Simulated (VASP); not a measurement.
A run of VASP 6.6.1:

File INCAR:

```
PREC     = Accurate       # precision mode
ENCUT    = 600            # plane-wave cutoff, eV
EDIFF    = 1E-6           # SCF threshold, eV
ISMEAR   = 0              # smearing method
SIGMA    = 0.1            # smearing width, eV
LREAL    = F              # projectors in reciprocal space
LASPH    = T              # aspherical terms in the spheres
NELM     = 80             # most SCF steps
ALGO     = Fast           # electronic algorithm
ISIF     = 3              # what is computed and relaxed
LWAVE    = F              # write WAVECAR
LCHARG   = F              # write CHGCAR
GGA      = PS             # functional
IBRION   = 2              # ionic algorithm
NSW      = 65             # ionic steps
EDIFFG   = -0.01          # ionic threshold
```

File KPOINTS:

```
Automatic mesh
0
Gamma
  12 12 3
```

POSCAR

```
Na
1.0
    3.7272025461      0.0000000000      0.0000000000
   -1.8636012731      3.2278520900      0.0000000000
    0.0000000000      0.0000000000     18.1289921590
Na
6
Direct
    0.0000000000      0.0000000000      0.0000000000
    0.3333333333      0.6666666667      0.1666666667
    0.6666666667      0.3333333333      0.3333333333
    0.0000000000      0.0000000000      0.5000000000
    0.6666666667      0.3333333333      0.6666666667
    0.3333333333      0.6666666667      0.8333333333
```

Potentials or basis: VASP PAW PBE potentials, release 64 (Na_pv).

Run with:

```console
$ cat potpaw_PBE.64/Na_pv/POTCAR > POTCAR
$ mpirun -np 1 vasp_std > vasp.out
```

Hardware: 1 thread of Intel(R) Xeon(R) 6975P-C (Granite Rapids), with other jobs on the host.

Problem. Estimate the wall time of this run.

Solution. Run time: 3.2 min on 1 thread of Intel(R) Xeon(R) 6975P-C (Granite Rapids), with other jobs on the host, peak memory 0.43 GiB. Counts: scf iterations 14, k points 38, ion steps 1.
